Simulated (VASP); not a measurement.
Set up this calculation in VASP 6.6.1, as the native input.

```yaml
Task: single point
Functional: PBE
Potentials_or_basis: VASP PAW PBE potentials, release 64 (Mo_sv, W_sv)
Cutoff: 500 eV
k_mesh: 7 × 7 × 2
Occupations: gaussian, width 0.2 eV
Spin: no spin polarisation
Dipole_correction: no
Further_INCAR_settings: ALGO = Normal; EDIFF = 1e-06; NBANDS = 36
```

The structure of MoW3 lies in POSCAR:

```
MoW3
1.0
    1.5921233323     -2.2455067901      0.0000000000
    1.5921233323      2.2455067901      0.0000000000
    0.0000000000      0.0000000000      8.9703758673
Mo W
1 3
Direct
    0.0000000000      0.0000000000      0.0000000000
    0.5000000000      0.5000000000      0.7506670112
    0.5000000000      0.5000000000      0.2493329888
    0.0000000000      0.0000000000      0.5000000000
```

These files were run (other wordings do the same):

INCAR

```
SYSTEM = MoW3
PREC     = Accurate       ! precision mode
ENCUT    = 500            ! plane-wave cutoff, eV
EDIFF    = 1E-6           ! SCF threshold, eV
ISMEAR   = 0              ! smearing method
SIGMA    = 0.2            ! smearing width, eV
LREAL    = .FALSE.        ! projectors in reciprocal space
LASPH    = .TRUE.         ! aspherical terms in the spheres
NELM     = 120            ! most SCF steps
ALGO     = Normal         ! electronic algorithm
ISIF     = 2              ! what is computed and relaxed
LWAVE    = .FALSE.        ! write WAVECAR
LCHARG   = .FALSE.        ! write CHGCAR
GGA      = PE             ! functional
NBANDS   = 36             ! bands
GGA_COMPAT= .FALSE.
```

KPOINTS

```
Automatic mesh
0
G
  7 7 2
  0 0 0
```

Potentials or basis: VASP PAW PBE potentials, release 64 (Mo_sv, W_sv).

The run is started by

```bash
$ cat potpaw_PBE.64/Mo_sv/POTCAR potpaw_PBE.64/W_sv/POTCAR > POTCAR
$ mpirun -np 1 vasp_std > vasp.out
```

It gave:

```
Pressure               : 0.6 GPa
Largest force          : 0.007 eV/Å
Band gap on the k mesh : zero (bands 28 and 29 overlap by 2.16 eV)
```

Caveat: spin-orbit coupling is left out, which moves the levels of the heavy elements.

It took 60 s on 1 thread of Intel Xeon 8481C (shared host), peak memory 0.21 GiB.
